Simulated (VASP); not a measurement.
# ErCl: single point with PBE

ErCl:

```
Er Cl
1.0
     0.00000    3.20311    3.20311
     3.20311    0.00000    3.20311
     3.20311    3.20311    0.00000
Er Cl
1 1
Cartesian
  4.8047 4.8047 4.8047
  0.0000 0.0000 0.0000
```

The cell was built from a structure type or drawn by symmetry, and may not be a known phase.

```json
{
 "Program": "VASP 6.6.1",
 "Task": "single point",
 "Functional": "PBE",
 "Potentials or basis": "VASP PAW PBE potentials, release 64 (Er, Cl)",
 "Cutoff": "600 eV",
 "k mesh": "6 × 6 × 6",
 "Occupations": "gaussian, width 0.1 eV",
 "Spin": "no spin polarisation"
}
```

| Quantity | Value |
| --- | --- |
| Pressure | -1.0 GPa |
| Band gap on the k mesh | zero (an odd number of electrons rules out a gap without spin polarisation) |

Levels at points of the mesh, in eV from the Fermi level:
```
           k point  band 13  band 14  band 15  band 16  band 17  band 18
(0.00, 0.00, 0.00)    -0.07    -0.07    -0.07    -0.02     2.26     2.26
(0.50, 0.00, 0.00)    -0.10    -0.05    -0.05     1.01     1.45     2.21
(0.50, 0.50, 0.00)    -0.12    -0.06    -0.06    -0.03     1.13     3.51
```

Wall time 2.1 min on 1 thread of Intel Xeon 8259CL, with other jobs on the host, peak memory 0.22 GiB.

Caveat: spin-orbit coupling is left out, which moves the levels of the heavy elements; an odd number of electrons without spin polarisation forces a metal; a magnetic or distorted state may lie lower; the run has no spin polarisation; semilocal functionals describe open f shells poorly, which spoils levels, moments and volumes. With open d or f shells a metallic result of PBE can be an artefact of self-interaction; +U or a hybrid may open a gap.
